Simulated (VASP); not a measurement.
# TiRh3 (Pm-3m) in VASP: further runs, part 2 of 2

VASP 6.6.1. The steps go on from the part before.

**3. Relaxation of cell and atoms, LDA**

This run uses another cell than the first one, of 13.96 Å³/atom.

INCAR

```
PREC = Accurate
ENCUT = 500
EDIFF = 1E-7
ISMEAR = 0
SIGMA = 0.05
LREAL = False
LASPH = True
NELM = 120
ALGO = Normal
ISIF = 3
LWAVE = False
LCHARG = False
GGA = CA
IBRION = 2
NSW = 80
EDIFFG = -0.01
GGA_COMPAT = False
NELMIN = 4
```

KPOINTS

```
Automatic mesh
0
Gamma
  5 5 5
```

POSCAR

```
TiRh3
1.0
    3.8220000000      0.0000000000      0.0000000000
    0.0000000000      3.8220000000      0.0000000000
    0.0000000000      0.0000000000      3.8220000000
Ti Rh
1 3
Direct
    0.0000000000      0.0000000000      0.0000000000
    0.0000000000      0.5000000000      0.5000000000
    0.5000000000      0.0000000000      0.5000000000
    0.5000000000      0.5000000000      0.0000000000
```

Potentials or basis: VASP PAW LDA potentials, release 64 (Ti_sv, Rh_pv).

Run with:

```console
$ cat potpaw_LDA.64/Ti_sv/POTCAR potpaw_LDA.64/Rh_pv/POTCAR > POTCAR
$ mpirun -np 1 vasp_std > vasp.out
```

OUTCAR:

```text
PREC = Accurate
   ENCUT = 500
   EDIFF = 1E-7
   ISMEAR = 0
   LREAL = False
   LASPH = True
   NELM = 120
   ISIF = 3
   GGA = CA
   IBRION = 2
   NSW = 80
   EDIFFG = -0.01
   NELMIN = 4

 ion  position               nearest neighbor table
   1  0.000  0.000  0.000-   2 2.70   3 2.70   4 2.70   2 2.70   3 2.70   2 2.70   4 2.70   2 2.70
                             3 2.70   4 2.70   3 2.70   4 2.70
   2  0.000  0.500  0.500-   1 2.70   3 2.70   4 2.70   1 2.70   4 2.70   1 2.70   3 2.70   1 2.70
                             3 2.70   4 2.70   4 2.70   3 2.70
   3  0.500  0.000  0.500-   1 2.70   2 2.70   4 2.70   1 2.70   4 2.70   2 2.70   4 2.70   4 2.70
                             1 2.70   2 2.70   1 2.70   2 2.70
   4  0.500  0.500  0.000-   1 2.70   2 2.70   3 2.70   2 2.70   3 2.70   1 2.70   3 2.70   3 2.70
                             1 2.70   2 2.70   2 2.70   1 2.70

  LATTYP: Found a simple cubic cell.
 ALAT       =     3.8220000000
[... 179 lines left out ...]
  -------------------------------------------------------------------------------------
  Total       -3.3833882     -3.3833882     -3.3833882     -0.0000000      0.0000000     -0.0000000
  in kB      -97.0935451    -97.0935451    -97.0935451     -0.0000000      0.0000000     -0.0000000
  external PRESSURE =     -97.0935451 kB  Pullay stress =       0.0000000 kB
[... 101 lines left out ...]
--------------------------------------- Ionic step        4  -------------------------------------------

 number of electron      57.0000029 magnetization

 Free energy of the ion-electron system (eV)
  ---------------------------------------------------
  ext. energy  EPLUGINS =         0.00000000
  ---------------------------------------------------
  free energy    TOTEN  =       -37.22623360 eV

  energy without entropy =      -37.21866399  energy(sigma->0) =      -37.22244880

 E-fermi :  11.6253     XC(G=0): -14.1463

 val. band max:       11.6169376805   @ k =   0.4000   0.2000   0.0000
 cond. band min:      11.7162219097   @ k =   0.4000   0.0000   0.0000
 fundamental gap:      0.0992842292
 Fermi energy:        11.6252812193

 k-point     1 :       0.0000    0.0000    0.0000
  band No.  band energies     occupation
      1     -44.5183      2.00000
      2     -34.8211      2.00000
      3     -34.8211      2.00000
      4     -34.8211      2.00000
      5     -34.5032      2.00000
      6     -34.5032      2.00000
[... 390 lines left out ...]
  FREE ENERGIE OF THE ION-ELECTRON SYSTEM (eV)
  ---------------------------------------------------
  free  energy   TOTEN  =       -37.2262336010 eV

  energy  without entropy=      -37.2186639918  energy(sigma->0) =      -37.22244880

 reached required accuracy - stopping structural energy minimisation
```

OSZICAR:

```text
N       E                     dE             d eps       ncg     rms          rms(c)
DAV:   1     0.737355495478E+03    0.73736E+03   -0.32766E+04   680   0.193E+03
DAV:   2     0.570208843274E-01   -0.73730E+03   -0.72508E+03   722   0.604E+02
DAV:   3    -0.392594841871E+02   -0.39317E+02   -0.38160E+02   926   0.139E+02
[... 47 lines left out ...]
DAV:   3    -0.372262926194E+02    0.60063E-03   -0.50673E-03   954   0.452E-01    0.639E-02
DAV:   4    -0.372262275216E+02    0.65098E-04   -0.42729E-04   882   0.124E-01    0.189E-02
DAV:   5    -0.372262302631E+02   -0.27415E-05   -0.18860E-05   936   0.235E-02    0.118E-02
DAV:   6    -0.372262336277E+02   -0.33646E-05   -0.11619E-05   976   0.172E-02    0.379E-03
DAV:   7    -0.372262336010E+02    0.26612E-07   -0.63841E-07   788   0.550E-03
   4 F= -.37226234E+02 E0= -.37222449E+02  d E =-.656570E-01
```

CONTCAR:

```text
TiRh3
   1.00000000000000
     3.7738271794405684    0.0000000000000000   -0.0000000000000000
    -0.0000000000000000    3.7738271794405684   -0.0000000000000000
     0.0000000000000000    0.0000000000000000    3.7738271794405684
  Ti              Rh
     1     3
Direct
     0.0000000000000000    0.0000000000000000    0.0000000000000000
     0.0000000000000000    0.5000000000000000    0.5000000000000000
     0.5000000000000000    0.0000000000000000    0.5000000000000000
     0.5000000000000000    0.5000000000000000    0.0000000000000000

  0.00000000E+00  0.00000000E+00  0.00000000E+00
  0.00000000E+00  0.00000000E+00  0.00000000E+00
  0.00000000E+00  0.00000000E+00  0.00000000E+00
  0.00000000E+00  0.00000000E+00  0.00000000E+00
```

Wall time 47 s (1 thread of Intel Xeon 8481C, shared host); peak memory 0.15 GiB.

Results:

```yaml
Free_energy: -37.2262 eV
Relaxed_volume: 13.44 Å³/atom
Relaxed_cell: a = 3.774 Å, b = 3.774 Å, c = 3.774 Å, α = 90.00°, β = 90.00°, γ = 90.00°
Space_group_after_relaxing_to_0.1_Å: Pm-3m (No. 221)
Energy_gained_by_relaxing: 16.4 meV/atom
Ionic_steps: 4
Pressure_after_relaxing: -0.1 GPa
Band_gap_on_the_k_mesh: zero (an odd number of electrons rules out a gap without spin polarisation)
```

Step by step:
```tsv
step	energy change (eV)	largest force (eV/Å)	pressure (GPa)	volume (Å³)
1	0.0000	0.0000	-9.71	55.83
2	0.3146	0.0000	29.64	49.27
3	-0.0656	0.0000	-0.33	53.80
4	-0.0657	0.0000	-0.07	53.75
```

Final structure:
```
Ti Rh
1.0
     3.77383    0.00000    0.00000
     0.00000    3.77383    0.00000
     0.00000    0.00000    3.77383
Ti Rh
1 3
Direct
  0.00000 0.00000 0.00000
  0.00000 0.50000 0.50000
  0.50000 0.00000 0.50000
  0.50000 0.50000 0.00000
```

Levels at points of the mesh, in eV from the Fermi level:
```
           k point  band 26  band 27  band 28  band 29  band 30  band 31
(0.00, 0.00, 0.00)     0.87     1.40     1.40     1.40     2.80     2.80
```

The gap in the log of VASP goes by the Fermi energy; the results here count the filled bands.